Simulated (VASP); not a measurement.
# Ni (Fm-3m) in VASP: single point with PBEsol

Aim: the single point of Ni with PBEsol.

Program: VASP 6.6.1. These are calculated values, not measurements. Logs are shortened: lines on timing, memory, paths and dates and some standing lists are left out, and cuts for length are marked.

### 1 The cell of the first run

Symmetry: Fm-3m, No. 225, cubic system. Conventional cell: a = 3.464 Å, b = 3.464 Å, c = 3.464 Å, α = 90.00°, β = 90.00°, γ = 90.00°. Ni (site symmetry m-3m) has 12 Ni at 2.45 Å within 3.2 Å.

### 2 Single point, PBEsol, collinear spin, ferromagnetic start

File INCAR:

```
SYSTEM = Ni
PREC = Accurate
ENCUT = 600
EDIFF = 1E-6
ISMEAR = 0
SIGMA = 0.1
LREAL = .FALSE.
LASPH = .TRUE.
NELM = 200
ALGO = Normal
ISIF = 2
LWAVE = .FALSE.
LCHARG = .TRUE.
ISPIN = 2
MAGMOM = 0.81
LORBIT = 11
LMAXMIX = 4
GGA = PS
LELF = .TRUE.
LVHAR = .TRUE.
NBANDS = 15
GGA_COMPAT = .FALSE.
```

File KPOINTS:

```
regular mesh
0
G
  20 20 20
  0 0 0
```

File POSCAR:

```
Ni
1.0
    0.0000000000      1.7317592069      1.7317592069
    1.7317592069      0.0000000000      1.7317592069
    1.7317592069      1.7317592069      0.0000000000
Ni
1
Direct
    0.0000000000      0.0000000000      0.0000000000
```

Potentials or basis: VASP PAW PBE potentials, release 64 (Ni).

Run with:

```console
cat potpaw_PBE.64/Ni/POTCAR > POTCAR
mpirun -np 1 vasp_std > vasp.out
```

OUTCAR:

```text
SYSTEM = Ni
   PREC = Accurate
   ENCUT = 600
   EDIFF = 1E-6
   ISMEAR = 0
   LREAL = .FALSE.
   LASPH = .TRUE.
   NELM = 200
   ISIF = 2
   ISPIN = 2
   LORBIT = 11
   GGA = PS

 ion  position               nearest neighbor table
   1  0.000  0.000  0.000-

  LATTYP: Found a face centered cubic cell.
 ALAT       =     3.4635184138

  Lattice vectors:

 A1 = (   0.0000000000,   1.7317592069,   1.7317592069)
 A2 = (   1.7317592069,   0.0000000000,   1.7317592069)
 A3 = (   1.7317592069,   1.7317592069,   0.0000000000)

Analysis of symmetry for initial positions (statically):
=====================================================================
 Subroutine PRICEL returns:
 Original cell was already a primitive cell.

 Routine SETGRP: Setting up the symmetry group for a
 face centered cubic supercell.

 Subroutine GETGRP returns: Found 48 space group operations
 (whereof 48 operations were pure point group operations)
 out of a pool of 48 trial point group operations.

The static configuration has the point symmetry O_h .

Analysis of symmetry for dynamics (positions and initial velocities):
=====================================================================
 Subroutine PRICEL returns:
 Original cell was already a primitive cell.

 Routine SETGRP: Setting up the symmetry group for a
 face centered cubic supercell.

 Subroutine GETGRP returns: Found 48 space group operations
 (whereof 48 operations were pure point group operations)
 out of a pool of 48 trial point group operations.

The dynamic configuration has the point symmetry O_h .

Analysis of structural, dynamic, and magnetic symmetry:
=====================================================================
 Subroutine PRICEL returns:
 Original cell was already a primitive cell.

 Routine SETGRP: Setting up the symmetry group for a
 face centered cubic supercell.

 Subroutine GETGRP returns: Found 48 space group operations
 (whereof 48 operations were pure point group operations)
 out of a pool of 48 trial point group operations.

The overall configuration has the point symmetry O_h .

 Subroutine INISYM returns: Found 48 space group operations
 (whereof 48 operations are pure point group operations),
 and found     1 'primitive' translations

----------------------------------------------------------------------------------------

                                     Primitive cell

  volume of cell :      10.3871

  direct lattice vectors                    reciprocal lattice vectors
     0.000000000  1.731759207  1.731759207    -0.288723743  0.288723743  0.288723743
     1.731759207  0.000000000  1.731759207     0.288723743 -0.288723743  0.288723743
     1.731759207  1.731759207  0.000000000     0.288723743  0.288723743 -0.288723743

  length of vectors
     2.449077357  2.449077357  2.449077357     0.500084192  0.500084192  0.500084192

  position of ions in fractional coordinates (direct lattice)
     0.000000000  0.000000000  0.000000000

  ion indices of the primitive-cell ions
   primitive index   ion index
                 1           1

----------------------------------------------------------------------------------------

 KPOINTS: regular mesh

Automatic generation of k-mesh.
 Grid dimensions read from file:
 generate k-points for:   20   20   20

 Generating k-lattice:

  Cartesian coordinates                     Fractional coordinates (reciprocal lattice)
    -0.014436187  0.014436187  0.014436187     0.050000000  0.000000000  0.000000000
     0.014436187 -0.014436187  0.014436187     0.000000000  0.050000000  0.000000000
     0.014436187  0.014436187 -0.014436187     0.000000000  0.000000000  0.050000000

  Length of vectors
     0.025004210  0.025004210  0.025004210

  Shift w.r.t. Gamma in fractional coordinates (k-lattice)
     0.000000000  0.000000000  0.000000000

 Subroutine IBZKPT returns following result:
 ===========================================

 Found    256 irreducible k-points:

 Following reciprocal coordinates:
            Coordinates               Weight
  0.000000  0.000000  0.000000      1.000000
  0.050000  0.000000  0.000000      8.000000
  0.100000  0.000000  0.000000      8.000000
  0.150000  0.000000  0.000000      8.000000
  0.200000  0.000000  0.000000      8.000000
  0.250000  0.000000  0.000000      8.000000
[... 16 lines left out ...]
 -0.400000  0.050000  0.000000     24.000000
 -0.350000  0.050000  0.000000     24.000000
 [... further k-points ...]
   k-points           NKPTS =    256   k-points in BZ     NKDIM =    256   number of bands    NBANDS=     15
   number of dos      NEDOS =    301   number of ions     NIONS =      1
   total plane-waves  NPLWV =   8000
   dimension x,y,z NGX =    20 NGY =   20 NGZ =   20
   dimension x,y,z NGXF=    40 NGYF=   40 NGZF=   40
   ions per type =               1
   NGX,Y,Z   is equivalent  to a cutoff of  13.58, 13.58, 13.58 a.u.
   NGXF,Y,Z  is equivalent  to a cutoff of  27.15, 27.15, 27.15 a.u.
 SYSTEM =  Ni
   PREC   = accura    normal or accurate (medium, high low for compatibility)
   ISTART =      0    job   : 0-new  1-cont  2-samecut
   ICHARG =      2    charge: 1-file 2-atom 10-const
   ISPIN  =      2    spin polarized calculation?
   LNONCOLLINEAR =      F non collinear calculations
   LSORBIT =      F    spin-orbit coupling
   LASPH  =      T    aspherical Exc in radial PAW
   ENCUT  =  600.0 eV  44.10 Ry    6.64 a.u.   4.89  4.89  4.89*2*pi/ulx,y,z
   NELM   =    200;   NELMIN=  2; NELMDL= -5     # of ELM steps
   EDIFF  = 0.1E-05   stopping-criterion for ELM
   LREAL  =      F    real-space projection
   EDIFFG = 0.1E-04   stopping-criterion for IOM
   NSW    =      0    number of steps for IOM
   IBRION =     -1    ionic relax: 0-MD 1-quasi-New 2-CG
   NFREE  =      0    steps in history (QN), initial steepest desc. (CG)
   ISIF   =      2    stress and relaxation
   ISYM   =      2    0-nonsym 1-usesym 2-fastsym
   POTIM  = 0.5000    time-step for ionic-motion
   TEBEG  =    0.0;   TEEND  =   0.0 temperature during run
   PSTRESS=    0.0 pullay stress
   NELECT =      10.0000    total number of electrons
   NUPDOWN=      -1.0000    fix difference up-down
   EMIN   =  10.00;   EMAX   =-10.00  energy-range for DOS
   EFERMI =   0.00;   METHOD = LEGACY
   ISMEAR =     0;   SIGMA  =   0.10  broadening in eV -4-tet -1-fermi 0-gaus
   EFERMI_NEDOS =   21; number of points for ismear=-14 and -15
   IALGO  =     38    algorithm
   IMIX   =      4    mixing-type and parameters
     AMIX     =   0.40;   BMIX     =  1.00
     AMIX_MAG =   1.60;   BMIX_MAG =  1.00
  volume/ion in A,a.u.               =      10.39        70.10
  Fermi-wavevector in a.u.,A,eV,Ry     =   1.616506  3.054753 35.553271  2.613092
  Thomas-Fermi vector in A             =   2.711081
   LORBIT       =     11    0 simple, 1 ext, 2 COOP (PROOUT), +10 PAW based schemes
   GGA     = PS    functional components
   LHFCALC =     F    Hartree Fock is set to
   AEXX    =    0.0000 exact exchange contribution
   IVDW    =     0    specifies the selected vdW correction
   LEPSILON=     F    determine dielectric tensor
   LRPA    =     F    only Hartree local field effects (RPA)
 spin polarized calculation
 Gauss-broadening in eV      SIGMA  =   0.10
  energy-cutoff  :      600.00
  volume of cell :       10.39
 maximum number of plane-waves:       360
   NGX =  9   NGY =  9   NGZ =  9

 number of electron      10.0000000 magnetization       0.8100000

 number of electron       9.9999995 magnetization       0.6227014

 Free energy of the ion-electron system (eV)
  ---------------------------------------------------
  ext. energy  EPLUGINS =         0.00000000
  ---------------------------------------------------
  free energy    TOTEN  =        -6.13975436 eV

  energy without entropy =       -6.13126825  energy(sigma->0) =       -6.13551130

 E-fermi :   9.8585     XC(G=0): -13.7129

 val. band max:        9.8581998794   @ k =  -0.4000   0.2500   0.0000
 cond. band min:       9.8597247505   @ k =   0.4000   0.0000   0.0000
 fundamental gap:      0.0015248711
 Fermi energy:         9.8584760111

 spin component 1

 k-point     1 :       0.0000    0.0000    0.0000
  band No.  band energies     occupation
      1       0.4701      1.00000
      2       7.3093      1.00000
      3       7.3093      1.00000
      4       7.3093      1.00000
      5       8.5585      1.00000
      6       8.5585      1.00000
      7      33.9483      0.00000
      8      38.1520      0.00000
      9      38.1520      0.00000
     10      38.1520      0.00000
     11      41.2300      0.00000
     12      41.2300      0.00000
     13      41.2300      0.00000
     14      44.1447      0.00000
     15      50.9401      0.00000
[... 397 lines left out ...]
 k-point    24 :      -0.3500    0.0500    0.0000
  band No.  band energies     occupation
      1       4.3976      1.00000
      2       7.3904      1.00000
      3       7.4490      1.00000
      4       7.5463      1.00000
      5       8.9259      1.00000
      6       9.2943      1.00000
      7      19.3445      0.00000
      8      32.0171      0.00000
      9      34.5198      0.00000
     10      36.5832      0.00000
     11      38.4774      0.00000
     12      40.3770      0.00000
     13      44.8262      0.00000
     14      51.6737      0.00000
     15      53.0356      0.00000

 [... further k-points ...]

 spin component 2

 k-point     1 :       0.0000    0.0000    0.0000
  band No.  band energies     occupation
      1       0.4614      1.00000
      2       8.0283      1.00000
      3       8.0283      1.00000
      4       8.0283      1.00000
      5       9.1677      1.00000
      6       9.1677      1.00000
      7      33.8414      0.00000
      8      38.1507      0.00000
      9      38.1507      0.00000
     10      38.1507      0.00000
     11      41.3541      0.00000
     12      41.3541      0.00000
     13      41.3541      0.00000
     14      44.0572      0.00000
     15      51.1442      0.00000
[... 397 lines left out ...]
 k-point    24 :      -0.3500    0.0500    0.0000
  band No.  band energies     occupation
      1       4.6220      1.00000
      2       7.8990      1.00000
      3       8.0268      1.00000
      4       8.0775      1.00000
      5       9.6446      0.99876
      6       9.9816      0.04086
      7      19.6034      0.00000
      8      32.0071      0.00000
      9      34.5528      0.00000
     10      36.6948      0.00000
     11      38.5406      0.00000
     12      40.4267      0.00000
     13      44.9190      0.00000
     14      51.7660      0.00000
     15      53.4320      0.00000

 [... further k-points ...]
[... 5 lines left out ...]
  --------------------------------------------------------------------------------------
  -------------------------------------------------------------------------------------
  Total       -0.0175066     -0.0175066     -0.0175066      0.0000000      0.0000000      0.0000000
  in kB       -2.7003424     -2.7003424     -2.7003424      0.0000000      0.0000000      0.0000000
  external PRESSURE =      -2.7003424 kB  Pullay stress =       0.0000000 kB

 VOLUME and BASIS-vectors are now :
 -----------------------------------------------------------------------------
  energy-cutoff  :      600.00
  volume of cell :       10.39
      direct lattice vectors                 reciprocal lattice vectors
     0.000000000  1.731759207  1.731759207    -0.288723743  0.288723743  0.288723743
     1.731759207  0.000000000  1.731759207     0.288723743 -0.288723743  0.288723743
     1.731759207  1.731759207  0.000000000     0.288723743  0.288723743 -0.288723743

 POSITION                                       TOTAL-FORCE (eV/Angst)
 -----------------------------------------------------------------------------------
      0.00000      0.00000      0.00000        -0.000000      0.000000      0.000000
 -----------------------------------------------------------------------------------
    total drift:                                0.000000      0.000000      0.000000

  FREE ENERGIE OF THE ION-ELECTRON SYSTEM (eV)
  ---------------------------------------------------
  free  energy   TOTEN  =        -6.1397543552 eV

  energy  without entropy=       -6.1312682502  energy(sigma->0) =       -6.13551130

 total charge

# of ion       s       p       d       tot
------------------------------------------
    1        0.521   0.546   8.333   9.400

 magnetization (x)

# of ion       s       p       d       tot
------------------------------------------
    1       -0.006  -0.024   0.659   0.629
```

Run time: 2 min. Hardware: 1 thread of Intel Xeon 8481C, shared host; peak memory 0.19 GiB.

Results:

- Free energy: -6.1398 eV
- Pressure: -0.3 GPa
- Net moment: 0.62 μB per cell
- Site moments: Ni +0.63 μB
- Valence electrons inside the program's atomic spheres: Ni 9.40

Caveat: the PAW data sets were made with another functional, which shifts forces and pressure a little.
